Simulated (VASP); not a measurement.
Write the native input for VASP 6.6.1 that does the following.

```yaml
Task: single point
Functional: PBE
Potentials_or_basis: VASP PAW PBE potentials, release 64 (Ti_sv, Al, Ni)
Cutoff: 520 eV
k_mesh: 12 × 12 × 8
Occupations: gaussian, width 0.1 eV
Spin: no spin polarisation
Dipole_correction: no
Further_INCAR_settings: ALGO = Fast; EDIFF = 1e-06; NBANDS = 30
```

The structure of TiAl3Ni2 lies in POSCAR:

```
TiAl3Ni2
1.0
    4.2555160059      0.0000000294      0.0000000000
   -2.1277580284      3.6853849526      0.0000000000
    0.0000000000      0.0000000000      5.5604478136
Ti Al Ni
1 3 2
Direct
    0.0000000000      0.0000000000      0.5000000000
    0.3333333333      0.6666666667      0.2558476819
    0.6666666667      0.3333333333      0.7441523181
    0.0000000000      0.0000000000      0.0000000000
    0.3333333333      0.6666666667      0.7498095236
    0.6666666667      0.3333333333      0.2501904764
```

These files were run (other wordings do the same):

INCAR

```
ALGO     = Fast           # electronic algorithm
EDIFF    = 1E-6           # SCF threshold, eV
ENCUT    = 520            # plane-wave cutoff, eV
GGA      = PE             # functional
ISIF     = 2              # what is computed and relaxed
ISMEAR   = 0              # smearing method
LASPH    = T              # aspherical terms in the spheres
LCHARG   = F              # write CHGCAR
LREAL    = F              # projectors in reciprocal space
LWAVE    = F              # write WAVECAR
NBANDS   = 30             # bands
NELM     = 100            # most SCF steps
PREC     = Accurate       # precision mode
SIGMA    = 0.1            # smearing width, eV
```

KPOINTS

```
k-points
0
Gamma
  12 12 8
```

Potentials or basis: VASP PAW PBE potentials, release 64 (Ti_sv, Al, Ni).

Launch:

```console
$ cat potpaw_PBE.64/Ti_sv/POTCAR potpaw_PBE.64/Al/POTCAR potpaw_PBE.64/Ni/POTCAR > POTCAR
$ mpirun -np 1 vasp_std > vasp.out
```

It gave:

The pressure is -6.8 GPa. The largest force is 0.006 eV/Å and the band gap on the k mesh is zero (an odd number of electrons rules out a gap without spin polarisation).

Caveat: the cell stands under tension.

It took 10 min on 1 thread of Intel(R) Xeon(R) Platinum 8175M CPU @ 2.50GHz (Skylake/Cascade Lake) (shared host), peak memory 0.44 GiB.
